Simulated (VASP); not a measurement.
Runs of VASP 6.6.1 on Cr. The structure is that of space group P6/mmm (No. 191), or close to it. The cells are those of the table. This isn't the form of Cr at room conditions, which is bcc.

| task | potentials or basis | cell | k mesh | cutoff (eV) | gap on the mesh (eV) | pressure (GPa) |
| --- | --- | --- | --- | --- | --- | --- |
| single point | VASP PAW PBE potentials, release 64 (Cr_pv) | a = 2.517, b = 2.517, c = 2.238 Å, angles 90.0, 90.0, 120.0°, 1 atom | 27 × 27 × 24 | 520 | none | -0.2 |
| relaxation of cell and atoms | VASP PAW PBE potentials, release 64 (Cr_pv) | relaxed from a = 2.542, b = 2.542, c = 2.376 Å, angles 90.0, 90.0, 120.0°, 1 atom | 9 × 9 × 8 | 600 | none | 0.0 |
| single point | VASP PAW PBE potentials, release 64 (Cr_sv) | a = 2.497, b = 2.497, c = 2.288 Å, angles 90.0, 90.0, 120.0°, 1 atom | 9 × 9 × 8 | 700 | none | (a) |
| single point | VASP PAW PBE potentials, release 64 (Cr_pv) | a = 2.497, b = 2.497, c = 2.288 Å, angles 90.0, 90.0, 120.0°, 1 atom | 9 × 9 × 8 | 520 | none | -0.3 |

Alike in all rows: level PBE; no spin polarisation; smearing gaussian 0.1 eV.

Q: Fill in the values left out.

A: (a) -0.7.

Caveats: the run has no spin polarisation; an empty level that is flat over the whole mesh can mark a ghost state of the potentials, or a narrow d or f band (at least some runs).

A gap of «none» marks levels without a gap at the run's occupations.

The runs don't all hold the same shells in valence.

Wall-clock times: PBE single point (3 runs), 5 s to 1.8 min each; PBE cell relaxation, 25 s. They ran on one MPI rank of Intel Xeon 6975P-C (Granite Rapids) or Intel Xeon Platinum 8488C (Sapphire Rapids). Launch command: `mpirun -np 1 vasp_std > vasp.out`. Each time covers all that its run computed. The machines were shared, so the times are rough.
